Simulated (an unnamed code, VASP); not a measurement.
**PtSe4 in VASP and in the unnamed code**

```xyz
5
Lattice="3.7603 0.0000 0.0000 -1.8802 3.2565 0.0000 0.0000 0.0000 22.1900" Properties=species:S:1:pos:R:3 pbc="T T T"
Se    0.0000    2.1710    7.9681
Se    1.8802    1.0855    9.6977
Se    0.0000    2.1710   12.4923
Se    1.8802    1.0855   14.2219
Pt    0.0000    0.0000   11.0950
```

Alike in both runs: task single point; functional PBEsol; k mesh 9 × 9 × 1; occupations gaussian, width 0.1 eV; non-collinear spin, spin-orbit coupling.

|  | VASP | unnamed code |
| --- | --- | --- |
| version | VASP 6.6.1 | unnamed code |
| potentials or method | VASP PAW PBE potentials, release 64 (Se, Pt) | plane waves, PAW |
| plane-wave cutoff (eV) | 520 | 420 |
| valence electrons in the cell | 34 | 82 |

|  | VASP | unnamed code | unnamed code less VASP |
| --- | --- | --- | --- |
| rms of the force components (eV/Å) | 0.010 | 0.017 | +0.0075 |

VASP's potentials were made for PBE, not for PBEsol. The functional is the same, so the differences come from potentials, cutoffs and numerics. VASP's potentials hold 34 valence electrons a cell and the unnamed code's 82, so a difference there can come from the potentials and not from the codes. The unnamed code's warnings: xc potential rough in thin density.

Run times:

|  | VASP | unnamed code |
| --- | --- | --- |
| wall time | not given | 255 s |
| run on | 1 core | 2 threads |
| processor | AMD EPYC 9R45 (Zen 5) | Arm Neoverse V2 |
| launch command | `mpirun -np 1 vasp_ncl > vasp.out` | `dft run input.yaml --threads 2 --pin off --max-ram 5632MiB --backend cpu --events-out ev --progress --plain --runs-dir out` |

Each time is that of a single run on a shared host, so it is rough. A time includes anything else that the run computed. The unnamed code was a development build.
